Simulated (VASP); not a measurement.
Wanted: the native input for a VASP 6.6.1 run.

```
Task                   : single point
Functional             : r2SCAN
Potentials or basis    : VASP PAW PBE potentials, release 64 (Ti_sv, Al)
Cutoff                 : 550 eV
k mesh                 : 20 × 20 × 14
Occupations            : gaussian, width 0.1 eV
Spin                   : no spin polarisation
Dipole correction      : no
Further INCAR settings : ALGO = Normal; EDIFF = 1e-06; NBANDS = 14
```

The system is TiAl.

```
Ti Al
1.0
     2.81167    0.00000    0.00000
     0.00000    2.81167    0.00000
     0.00000    0.00000    4.06279
Ti Al
1 1
Cartesian
  1.4058 1.4058 2.0314
  0.0000 0.0000 0.0000
```

These files were run (other wordings do the same):

POSCAR

```
TiAl
1.0
    2.8116666330      0.0000000000      0.0000000000
    0.0000000000      2.8116666330      0.0000000000
    0.0000000000      0.0000000000      4.0627902899
Ti Al
1 1
Direct
    0.5000000000      0.5000000000      0.5000000000
    0.0000000000      0.0000000000      0.0000000000
```

INCAR.step1

```
PREC = Accurate ; ENCUT = 550
ISMEAR = 0 ; SIGMA = 0.1
LREAL = False ; LASPH = True
NELM = 120 ; NBANDS = 14
GGA = PE ; ALGO = Normal
EDIFF = 1E-5 ; LWAVE = True
LCHARG = False ; GGA_COMPAT = False
```

INCAR.step2

```
PREC = Accurate ; ENCUT = 550
EDIFF = 1E-6 ; ISMEAR = 0
SIGMA = 0.1 ; LREAL = False
LASPH = True ; NELM = 120
ALGO = Normal ; ISIF = 2
LWAVE = False ; LCHARG = True
METAGGA = R2SCAN ; LMIXTAU = True
LELF = True ; LVHAR = True
NBANDS = 14 ; ISTART = 1
GGA_COMPAT = False
```

KPOINTS

```
regular mesh
0
Gamma
  20 20 14
```

Potentials or basis: VASP PAW PBE potentials, release 64 (Ti_sv, Al).

The run is started by

```console
$ cat potpaw_PBE.64/Ti_sv/POTCAR potpaw_PBE.64/Al/POTCAR > POTCAR
$ cp INCAR.step1 INCAR
$ mpirun -np 1 vasp_std > vasp.out
$ cp INCAR.step2 INCAR
$ mpirun -np 1 vasp_std > vasp.out
```

It gave:

| Quantity | Value |
| --- | --- |
| Pressure | 0.1 GPa |
| Band gap on the k mesh | zero (an odd number of electrons rules out a gap without spin polarisation) |

Caveat: the PAW data sets were made with another functional, which shifts forces and pressure a little.

Wall time 15 min on 1 thread of Oxide Virtual Turin-like Processor, on a shared host, peak memory 0.34 GiB.
